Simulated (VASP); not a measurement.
Write the native input for VASP 6.6.1 that does the following.

| Quantity | Value |
| --- | --- |
| Task | single point |
| Functional | PBE |
| Potentials or basis | VASP PAW PBE potentials, release 64 (Pd) |
| Cutoff | 400 eV |
| k mesh | 1 × 1 × 1 |
| Occupations | gaussian, width 0.005 eV |
| Spin | no spin polarisation |
| Dipole correction | no |
| Further INCAR settings | ALGO = Normal; EDIFF = 1e-06; NBANDS = 11; ISYM = 0; NELMDL = -8 |

The structure of Pd lies in POSCAR:

```
Pd
1.0
   15.0000000000      0.0000000000      0.0000000000
    0.0000000000     15.5000000000      0.0000000000
    0.0000000000      0.0000000000     16.0000000000
Pd
1
Direct
    0.5000000000      0.5000000000      0.5000000000
```

One way to write it, as run:

INCAR

```
SYSTEM = Pd
ALGO = Normal
EDIFF = 1E-6
ENCUT = 400
GGA = PE
GGA_COMPAT = .FALSE.
ISIF = 2
ISMEAR = 0
ISYM = 0
LASPH = .TRUE.
LCHARG = .FALSE.
LREAL = .FALSE.
LWAVE = .FALSE.
NBANDS = 11
NELM = 120
NELMDL = -8
PREC = Accurate
SIGMA = 0.005
```

KPOINTS

```
k-points
0
G
  1 1 1
  0 0 0
```

Potentials or basis: VASP PAW PBE potentials, release 64 (Pd).

Launch:

```sh
$ cat potpaw_PBE.64/Pd/POTCAR > POTCAR
$ mpirun -np 1 vasp_gam > vasp.out
```

It gave:

```
Gap between the frontier levels : 0.67 eV
```

It took 2.3 min on 1 thread of Intel(R) Xeon(R) Platinum 8559C (Emerald Rapids), with other jobs on the host, peak memory 1.5 GiB.
